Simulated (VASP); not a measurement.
A run of VASP 6.6.1 is set up as follows.

File POSCAR:

```
KBr
1.0
    0.0000000000      3.4937781937      3.2601583471
    3.4937781937      0.0000000000      3.2601583471
    3.4937781937      3.4937781937      0.0000000000
K Br
1 1
Direct
    0.0000000000      0.0000000000      0.0000000000
    0.5000000000      0.5000000000      0.5000000000
```

The input INCAR.step1:

```
SYSTEM = KBr
PREC     = Accurate       ! precision mode
ENCUT    = 520            ! plane-wave cutoff, eV
ISMEAR   = 0              ! smearing method
SIGMA    = 0.01           ! smearing width, eV
LREAL    = .FALSE.        ! projectors in reciprocal space
LASPH    = .TRUE.         ! aspherical terms in the spheres
NELM     = 80             ! most SCF steps
NBANDS   = 15             ! bands
GGA      = PE             ! functional
ALGO     = Normal         ! electronic algorithm
EDIFF    = 1E-4           ! SCF threshold, eV
LWAVE    = .TRUE.         ! write WAVECAR
LCHARG   = .FALSE.        ! write CHGCAR
```

The input INCAR.step2:

```
SYSTEM = KBr
PREC     = Accurate       ! precision mode
ENCUT    = 520            ! plane-wave cutoff, eV
EDIFF    = 1E-6           ! SCF threshold, eV
ISMEAR   = 0              ! smearing method
SIGMA    = 0.01           ! smearing width, eV
LREAL    = .FALSE.        ! projectors in reciprocal space
LASPH    = .TRUE.         ! aspherical terms in the spheres
NELM     = 80             ! most SCF steps
ALGO     = Normal         ! electronic algorithm
ISIF     = 2              ! what is computed and relaxed
LWAVE    = .FALSE.        ! write WAVECAR
LCHARG   = .TRUE.         ! write CHGCAR
METAGGA  = R2SCAN         ! meta-GGA
LMIXTAU  = .TRUE.       
LELF     = .TRUE.         ! ELF
LVHAR    = .TRUE.       
NBANDS   = 15             ! bands
ISTART   = 1
```

File KPOINTS:

```
regular mesh
0
G
  6 6 6
  0 0 0
```

Potentials or basis: VASP PAW PBE potentials, release 64 (K_sv, Br).

Run with:

```bash
$ cat potpaw_PBE.64/K_sv/POTCAR potpaw_PBE.64/Br/POTCAR > POTCAR
$ cp INCAR.step1 INCAR
$ mpirun -np 1 vasp_std > vasp.out
$ cp INCAR.step2 INCAR
$ mpirun -np 1 vasp_std > vasp.out
```

Predict the pressure.

-1.1 GPa.

What does it give for the band gap on the k mesh?

4.79 eV.

Stress tensor (GPa, compression positive):
```
-1.59  0.00  0.00
 0.00 -1.59  0.00
 0.00  0.00  0.03
```

Caveat: the cell differs from its parent crystal (epitaxial xy strain +5.8%); the PAW data sets were made with another functional, which shifts forces and pressure a little.

The r2SCAN single point behind this (2 atoms in its input) needed 95 s of wall time on one MPI rank of Intel Xeon Platinum 8559C (Emerald Rapids). The host was shared with other jobs, which can slow a run.
